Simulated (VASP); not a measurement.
# Be3CdO4 (R-3m) in VASP: further runs

Be3CdO4 is run at these levels: PBE; tasks: single point, relaxation of cell and atoms.

All numbers are computed with VASP 6.6.1; they aren't measurements. Logs are shortened: lines on timing, memory, paths and dates and some standing lists are left out, and cuts for length are marked.

## Step 1: The cell of the first run

It takes space group R-3m (No. 166, trigonal). The conventional cell has a = 2.748 Å, b = 2.748 Å, c = 28.572 Å, α = 90.00°, β = 90.00°, γ = 120.00°. Within 2.5 Å of Be (site symmetry 3m) lie 6 O at 1.85 to 1.91 Å. Be (site symmetry -3m) has 6 O at 1.90 Å within 2.5 Å. Within 3.1 Å of Cd (site symmetry -3m) lie 6 O at 2.32 Å and 6 Cd at 2.75 Å and 6 Be at 3.10 Å. Within 2.6 Å of O (site symmetry 3m) lie 3 Be at 1.85 Å and 3 Cd at 2.32 Å and 3 O at 2.57 Å. Within 2.8 Å of O (site symmetry 3m) lie 6 Be at 1.90 to 1.91 Å and 12 O at 2.57 to 2.75 Å.

The cell was generated, and may not be a known phase.

## Step 2: Single point, PBE

File INCAR:

```
SYSTEM = Be3CdO4
PREC     = Accurate       ! precision mode
ENCUT    = 700            ! plane-wave cutoff, eV
EDIFF    = 1E-6           ! SCF threshold, eV
ISMEAR   = 0              ! smearing method
SIGMA    = 0.15           ! smearing width, eV
LREAL    = .False.        ! projectors in reciprocal space
LASPH    = .True.         ! aspherical terms in the spheres
NELM     = 120            ! most SCF steps
ALGO     = Normal         ! electronic algorithm
ISIF     = 2              ! what is computed and relaxed
LWAVE    = .False.        ! write WAVECAR
LCHARG   = .True.         ! write CHGCAR
GGA      = PE             ! functional
LELF     = .True.         ! ELF
LVHAR    = .True.       
NBANDS   = 35             ! bands
GGA_COMPAT= .False.
```

File KPOINTS:

```
Automatic mesh
0
Gamma
  5 5 5
  0 0 0
```

File POSCAR:

```
Be3CdO4
1.0
    1.3737841015      0.7931546225      9.5240405120
   -1.3737841015      0.7931546225      9.5240405120
    0.0000000000     -1.5863092400      9.5240405124
Be Cd O
3 1 4
Direct
    0.2403168914      0.2403168914      0.2403168914
    0.5000000000      0.5000000000      0.5000000000
    0.7596831086      0.7596831086      0.7596831086
    0.0000000000      0.0000000000      0.0000000000
    0.3928234515      0.3928234515      0.3928234515
    0.1303007715      0.1303007715      0.1303007715
    0.6071765485      0.6071765485      0.6071765485
    0.8696992285      0.8696992285      0.8696992285
```

Potentials or basis: VASP PAW PBE potentials, release 64 (Be, Cd_sv_GW, O).

The run is started by

```
$ cat potpaw_PBE.64/Be/POTCAR potpaw_PBE.64/Cd_sv_GW/POTCAR potpaw_PBE.64/O/POTCAR > POTCAR
$ mpirun -np 1 vasp_std > vasp.out
```

OUTCAR:

```text
SYSTEM = Be3CdO4
   PREC = Accurate
   ENCUT = 700
   EDIFF = 1E-6
   ISMEAR = 0
   LREAL = .False.
   LASPH = .True.
   NELM = 120
   ISIF = 2
   GGA = PE

 ion  position               nearest neighbor table
   1  0.240  0.240  0.240-   7 1.85   7 1.85   7 1.85   8 1.91   8 1.91   8 1.91
   2  0.500  0.500  0.500-   6 1.90   6 1.90   8 1.90   8 1.90   6 1.90   8 1.90
   3  0.760  0.760  0.760-   5 1.85   5 1.85   5 1.85   6 1.91   6 1.91   6 1.91
   4  0.000  0.000  0.000-
   5  0.393  0.393  0.393-   3 1.85   3 1.85   3 1.85
   6  0.130  0.130  0.130-   2 1.90   2 1.90   2 1.90   3 1.91   3 1.91   3 1.91
   7  0.607  0.607  0.607-   1 1.85   1 1.85   1 1.85
   8  0.870  0.870  0.870-   2 1.90   2 1.90   2 1.90   1 1.91   1 1.91   1 1.91

  LATTYP: Found a trigonal (rhomboedric) cell.
 ALAT       =     9.6552433779
 COS(alpha) =     0.9595106768

  Lattice vectors:

 A1 = (   1.3737841015,   0.7931546225,   9.5240405120)
 A2 = (  -1.3737841015,   0.7931546225,   9.5240405120)
 A3 = (   0.0000000000,  -1.5863092400,   9.5240405124)

Analysis of symmetry for initial positions (statically):
=====================================================================
 Subroutine PRICEL returns:
 Original cell was already a primitive cell.

 Routine SETGRP: Setting up the symmetry group for a
 trigonal (rhombohedral) supercell.

 Subroutine GETGRP returns: Found 12 space group operations
 (whereof 12 operations were pure point group operations)
 out of a pool of 12 trial point group operations.

The static configuration has the point symmetry D_3d.

Analysis of symmetry for dynamics (positions and initial velocities):
=====================================================================
 Subroutine PRICEL returns:
 Original cell was already a primitive cell.

 Routine SETGRP: Setting up the symmetry group for a
 trigonal (rhombohedral) supercell.

 Subroutine GETGRP returns: Found 12 space group operations
 (whereof 12 operations were pure point group operations)
 out of a pool of 12 trial point group operations.

The dynamic configuration has the point symmetry D_3d.

 Subroutine INISYM returns: Found 12 space group operations
 (whereof 12 operations are pure point group operations),
 and found     1 'primitive' translations

----------------------------------------------------------------------------------------

                                     Primitive cell

  volume of cell :      62.2657

  direct lattice vectors                    reciprocal lattice vectors
     1.373784102  0.793154623  9.524040512     0.363958208  0.210131369  0.034999151
    -1.373784102  0.793154623  9.524040512    -0.363958208  0.210131369  0.034999151
     0.000000000 -1.586309240  9.524040512     0.000000000 -0.420262739  0.034999151

  length of vectors
     9.655243378  9.655243378  9.655243378     0.421717572  0.421717572  0.421717572

  position of ions in fractional coordinates (direct lattice)
     0.240316891  0.240316891  0.240316891
     0.500000000  0.500000000  0.500000000
     0.759683109  0.759683109  0.759683109
     0.000000000  0.000000000  0.000000000
     0.392823451  0.392823451  0.392823451
     0.130300772  0.130300772  0.130300772
     0.607176548  0.607176548  0.607176549
     0.869699228  0.869699228  0.869699228

  ion indices of the primitive-cell ions
   primitive index   ion index
                 1           1
                 2           2
                 3           3
                 4           4
                 5           5
                 6           6
                 7           7
                 8           8

----------------------------------------------------------------------------------------

 KPOINTS: Automatic mesh

Automatic generation of k-mesh.
 Grid dimensions read from file:
 generate k-points for:    5    5    5

 Generating k-lattice:

  Cartesian coordinates                     Fractional coordinates (reciprocal lattice)
     0.072791642  0.042026274  0.006999830     0.200000000 -0.000000000  0.000000000
    -0.072791642  0.042026274  0.006999830    -0.000000000  0.200000000  0.000000000
     0.000000000 -0.084052548  0.006999830     0.000000000  0.000000000  0.200000000

  Length of vectors
     0.084343514  0.084343514  0.084343514

  Shift w.r.t. Gamma in fractional coordinates (k-lattice)
     0.000000000  0.000000000  0.000000000

 Subroutine IBZKPT returns following result:
 ===========================================

 Found     19 irreducible k-points:

 Following reciprocal coordinates:
            Coordinates               Weight
  0.000000  0.000000  0.000000      1.000000
  0.200000 -0.000000  0.000000      6.000000
  0.400000 -0.000000  0.000000      6.000000
  0.200000  0.200000  0.000000      6.000000
  0.400000  0.200000 -0.000000     12.000000
 -0.400000  0.200000  0.000000     12.000000
[... 11 lines left out ...]
  0.400000  0.400000  0.400000      2.000000
 -0.400000  0.400000  0.400000      6.000000
   k-points           NKPTS =     19   k-points in BZ     NKDIM =     19   number of bands    NBANDS=     35
   number of dos      NEDOS =    301   number of ions     NIONS =      8
   total plane-waves  NPLWV = 592704
   dimension x,y,z NGX =    84 NGY =   84 NGZ =   84
   dimension x,y,z NGXF=   168 NGYF=  168 NGZF=  168
   ions per type =               3   1   4
   NGX,Y,Z   is equivalent  to a cutoff of  14.46, 14.46, 14.46 a.u.
   NGXF,Y,Z  is equivalent  to a cutoff of  28.93, 28.93, 28.93 a.u.
 SYSTEM =  Be3CdO4
   PREC   = accura    normal or accurate (medium, high low for compatibility)
   ISTART =      0    job   : 0-new  1-cont  2-samecut
   ICHARG =      2    charge: 1-file 2-atom 10-const
   ISPIN  =      1    spin polarized calculation?
   LNONCOLLINEAR =      F non collinear calculations
   LSORBIT =      F    spin-orbit coupling
   LASPH  =      T    aspherical Exc in radial PAW
   ENCUT  =  700.0 eV  51.45 Ry    7.17 a.u.  20.83 20.83 20.83*2*pi/ulx,y,z
   NELM   =    120;   NELMIN=  2; NELMDL= -5     # of ELM steps
   EDIFF  = 0.1E-05   stopping-criterion for ELM
   LREAL  =      F    real-space projection
   EDIFFG = 0.1E-04   stopping-criterion for IOM
   NSW    =      0    number of steps for IOM
   IBRION =     -1    ionic relax: 0-MD 1-quasi-New 2-CG
   NFREE  =      0    steps in history (QN), initial steepest desc. (CG)
   ISIF   =      2    stress and relaxation
   ISYM   =      2    0-nonsym 1-usesym 2-fastsym
   POTIM  = 0.5000    time-step for ionic-motion
   TEBEG  =    0.0;   TEEND  =   0.0 temperature during run
   PSTRESS=    0.0 pullay stress
   NELECT =      50.0000    total number of electrons
   NUPDOWN=      -1.0000    fix difference up-down
   EMIN   =  10.00;   EMAX   =-10.00  energy-range for DOS
   EFERMI =   0.00;   METHOD = LEGACY
   ISMEAR =     0;   SIGMA  =   0.15  broadening in eV -4-tet -1-fermi 0-gaus
   EFERMI_NEDOS =   21; number of points for ismear=-14 and -15
   IALGO  =     38    algorithm
   IMIX   =      4    mixing-type and parameters
     AMIX     =   0.40;   BMIX     =  1.00
     AMIX_MAG =   1.60;   BMIX_MAG =  1.00
  volume/ion in A,a.u.               =       7.78        52.52
  Fermi-wavevector in a.u.,A,eV,Ry     =   1.521652  2.875505 31.503250  2.315424
  Thomas-Fermi vector in A             =   2.630338
   LORBIT       =      0    0 simple, 1 ext, 2 COOP (PROOUT), +10 PAW based schemes
   GGA     = PE    functional components
   LHFCALC =     F    Hartree Fock is set to
   AEXX    =    0.0000 exact exchange contribution
   IVDW    =     0    specifies the selected vdW correction
   LEPSILON=     F    determine dielectric tensor
   LRPA    =     F    only Hartree local field effects (RPA)
 non-spin polarized calculation
 Gauss-broadening in eV      SIGMA  =   0.15
  energy-cutoff  :      700.00
  volume of cell :       62.27
 maximum number of plane-waves:      2646
   NGX = 41   NGY = 41   NGZ = 41

 number of electron      49.9999997 magnetization

 Free energy of the ion-electron system (eV)
  ---------------------------------------------------
  ext. energy  EPLUGINS =         0.00000000
  ---------------------------------------------------
  free energy    TOTEN  =       -45.70642131 eV

  energy without entropy =      -45.70642131  energy(sigma->0) =      -45.70642131

 E-fermi :   6.6338     XC(G=0): -12.1591

 val. band max:        5.8604925681   @ k =  -0.2000   0.2000   0.0000
 cond. band min:       7.7064190735   @ k =   0.0000   0.0000   0.0000
 fundamental gap:      1.8459265054
 Fermi energy:         6.6338120357

 k-point     1 :       0.0000    0.0000    0.0000
  band No.  band energies     occupation
      1     -96.0500      2.00000
      2     -57.1505      2.00000
      3     -57.1505      2.00000
      4     -56.9604      2.00000
      5     -13.2568      2.00000
      6     -12.7118      2.00000
[... 27 lines left out ...]
     34      19.1984      0.00000
     35      19.9168      0.00000

 k-point     2 :       0.2000   -0.0000    0.0000
  band No.  band energies     occupation
      1     -96.0449      2.00000
      2     -57.2019      2.00000
      3     -57.1635      2.00000
      4     -56.9542      2.00000
      5     -12.7597      2.00000
      6     -12.3213      2.00000
[... 27 lines left out ...]
     34      18.9273      0.00000
     35      19.5680      0.00000

 k-point     3 :       0.4000   -0.0000    0.0000
  band No.  band energies     occupation
      1     -96.0366      2.00000
      2     -57.2844      2.00000
      3     -57.1845      2.00000
      4     -56.9442      2.00000
      5     -11.6816      2.00000
      6     -11.5007      2.00000
[... 27 lines left out ...]
     34      19.0052      0.00000
     35      19.5142      0.00000

 k-point     4 :       0.2000    0.2000    0.0000
  band No.  band energies     occupation
      1     -96.0449      2.00000
      2     -57.2019      2.00000
      3     -57.1635      2.00000
      4     -56.9542      2.00000
      5     -12.7546      2.00000
      6     -12.3344      2.00000
[... 27 lines left out ...]
     34      19.1285      0.00000
     35      19.5985      0.00000

 k-point     5 :       0.4000    0.2000   -0.0000
  band No.  band energies     occupation
      1     -96.0382      2.00000
      2     -57.2556      2.00000
      3     -57.1938      2.00000
      4     -56.9461      2.00000
      5     -11.9307      2.00000
      6     -11.6976      2.00000
[... 448 lines left out ...]
 k-point    17 :      -0.4000   -0.4000    0.2000
  band No.  band energies     occupation
      1     -96.0366      2.00000
      2     -57.2844      2.00000
      3     -57.1845      2.00000
      4     -56.9442      2.00000
      5     -11.6639      2.00000
      6     -11.5284      2.00000
[... 27 lines left out ...]
     34      19.0164      0.00000
     35      19.3567      0.00000

 k-point    18 :       0.4000    0.4000    0.4000
  band No.  band energies     occupation
      1     -96.0500      2.00000
      2     -57.1505      2.00000
      3     -57.1505      2.00000
      4     -56.9604      2.00000
      5     -13.1766      2.00000
      6     -12.8995      2.00000
[... 27 lines left out ...]
     34      19.0221      0.00000
     35      19.8252      0.00000

 k-point    19 :      -0.4000    0.4000    0.4000
  band No.  band energies     occupation
      1     -96.0449      2.00000
      2     -57.2019      2.00000
      3     -57.1635      2.00000
      4     -56.9542      2.00000
      5     -12.6974      2.00000
      6     -12.4509      2.00000
[... 27 lines left out ...]
     34      19.0548      0.00000
     35      19.7679      0.00000

------------------------ aborting loop because EDIFF is reached ----------------------------------------

  FORCE on cell =-STRESS in cart. coord.  units (eV):
  Direction    XX          YY          ZZ          XY          YZ          ZX
  --------------------------------------------------------------------------------------
  -------------------------------------------------------------------------------------
  Total       -0.0660796     -0.0660796     -0.0889853      0.0000000     -0.0000000      0.0000000
  in kB       -1.7003145     -1.7003145     -2.2897064      0.0000000     -0.0000000      0.0000000
  external PRESSURE =      -1.8967785 kB  Pullay stress =       0.0000000 kB

 VOLUME and BASIS-vectors are now :
 -----------------------------------------------------------------------------
  energy-cutoff  :      700.00
  volume of cell :       62.27
      direct lattice vectors                 reciprocal lattice vectors
     1.373784102  0.793154623  9.524040512     0.363958208  0.210131369  0.034999151
    -1.373784102  0.793154623  9.524040512    -0.363958208  0.210131369  0.034999151
     0.000000000 -1.586309240  9.524040512     0.000000000 -0.420262739  0.034999151

 POSITION                                       TOTAL-FORCE (eV/Angst)
 -----------------------------------------------------------------------------------
      0.00000      0.00000      6.86636         0.000000     -0.000000     -0.002957
      0.00000      0.00000     14.28606         0.000000      0.000000      0.000000
      0.00000      0.00000     21.70576         0.000000      0.000000      0.002957
      0.00000      0.00000      0.00000         0.000000      0.000000      0.000000
      0.00000      0.00000     11.22380         0.000000     -0.000000     -0.010410
      0.00000      0.00000      3.72297         0.000000     -0.000000     -0.002337
      0.00000      0.00000     17.34832         0.000000      0.000000      0.010410
      0.00000      0.00000     24.84915         0.000000      0.000000      0.002337
 -----------------------------------------------------------------------------------
    total drift:                               -0.000000      0.000000     -0.000000

  FREE ENERGIE OF THE ION-ELECTRON SYSTEM (eV)
  ---------------------------------------------------
  free  energy   TOTEN  =       -45.7064213057 eV

  energy  without entropy=      -45.7064213057  energy(sigma->0) =      -45.70642131
```

Wall time 32 min (1 thread of AMD EPYC 7R43 (Zen 3), shared host); peak memory 1.2 GiB.

Results:

| Item | Value |
| --- | --- |
| Free energy | -45.7064 eV |
| Pressure | -0.2 GPa |
| Largest force | 0.010 eV/Å |
| Band gap on the k mesh | 1.85 eV (least direct gap 2.24 eV) |

Forces on the atoms (eV/Å):
```
Be   0.000  0.000 -0.003
Be   0.000  0.000  0.000
Be   0.000  0.000  0.003
Cd   0.000  0.000  0.000
O    0.000  0.000 -0.010
O    0.000  0.000 -0.002
O    0.000  0.000  0.010
O    0.000  0.000  0.002
```

Caveat: the k points lie up to 0.53 Å⁻¹ apart.

(Continued in part 2 of 2.)
